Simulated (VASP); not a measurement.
Here is a VASP 6.6.1 calculation.

Contents of INCAR:

```
SYSTEM = Be2SeO2
PREC = Accurate ; ENCUT = 600
EDIFF = 1E-6 ; ISMEAR = 0
SIGMA = 0.2 ; LREAL = .False.
LASPH = .True. ; NELM = 120
ALGO = Normal ; ISIF = 2
LWAVE = .False. ; LCHARG = .False.
GGA = PE ; NBANDS = 33
GGA_COMPAT = .False.
```

Contents of KPOINTS:

```
regular mesh
0
Gamma
  4 4 3
  0 0 0
```

The input POSCAR:

```
Be2SeO2
1.0
    5.0060753283      0.0000000030      0.0000000000
   -2.5030376668      4.3353884061      0.0000000000
    0.0000000000      0.0000000000      6.7332581355
Be Se O
4 2 4
Direct
    0.3333333333      0.6666666667      0.5000000000
    0.6666666667      0.3333333333      0.5000000000
    0.0000000000      0.0000000000      0.1552870987
    0.0000000000      0.0000000000      0.8447129013
    0.3333333333      0.6666666667      0.0000000000
    0.6666666667      0.3333333333      0.0000000000
    0.3333333333      0.6666666667      0.2873478733
    0.3333333333      0.6666666667      0.7126521267
    0.6666666667      0.3333333333      0.7126521267
    0.6666666667      0.3333333333      0.2873478733
```

Potentials or basis: VASP PAW PBE potentials, release 64 (Be, Se, O).

Command:

```bash
$ cat potpaw_PBE.64/Be/POTCAR potpaw_PBE.64/Se/POTCAR potpaw_PBE.64/O/POTCAR > POTCAR
$ mpirun -np 1 vasp_std > vasp.out
```

(1) What does it give for the largest force?

(2) Estimate the pressure.

(3) Estimate the band gap on the k mesh.

Results:

(1) 0.108 eV/Å.

(2) 0.1 GPa.

(3) zero (bands 22 and 23 overlap by 1.17 eV).

Caveat: the k points lie up to 0.36 Å⁻¹ apart, too coarse for converged energies and pressures of a metal.

The PBE single point behind this (10 atoms in its input) took 98 s on one MPI rank of Intel Xeon (Emerald Rapids). The host was shared with other jobs, which can slow a run.
